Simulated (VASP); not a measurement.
Input of a VASP 6.6.1 run:

File INCAR:

```
SYSTEM = Ba
  ALGO = Normal
  EDIFF = 1E-7
  EDIFFG = -0.01
  ENCUT = 500
  GGA = PS
  GGA_COMPAT = .FALSE.
  IBRION = 2
  ISIF = 3
  ISMEAR = -1
  LASPH = .TRUE.
  LCHARG = .FALSE.
  LREAL = .FALSE.
  LWAVE = .FALSE.
  NELM = 120
  NELMIN = 4
  NSW = 50
  PREC = Accurate
  PSTRESS = 50.0
  SIGMA = 0.05
```

File KPOINTS:

```
k-points
0
G
  11 11 11
  0 0 0
```

POSCAR

```
Ba
1.0
    4.1100000000      0.0000000000      0.0000000000
    0.0000000000      4.1100000000      0.0000000000
    0.0000000000      0.0000000000      4.1100000000
Ba
1
Direct
    0.0000000000      0.0000000000      0.0000000000
```

Potentials or basis: VASP PAW PBE potentials, release 64 (Ba_sv).

The run is started by

```console
$ cat potpaw_PBE.64/Ba_sv/POTCAR > POTCAR
$ mpirun -np 1 vasp_std > vasp.out
```

(1) Estimate the relaxed cell.

(2) Predict the relaxed volume.

Results:

(1) a = 3.432 Å, b = 3.432 Å, c = 3.432 Å, α = 90.00°, β = 90.00°, γ = 90.00°.

(2) 40.42 Å³/atom.

Caveat: the cell is relaxed towards a set pressure, so the run minimises the enthalpy, not the energy; the volume moved by over 15 % at a fixed basis, so the end points are rough; the PAW data sets were made with another functional, which shifts forces and pressure a little.

The PBEsol cell relaxation behind this took 3.8 min (wall time) on one MPI rank of Intel Xeon (Emerald Rapids). The host was shared with other jobs, which can slow a run.
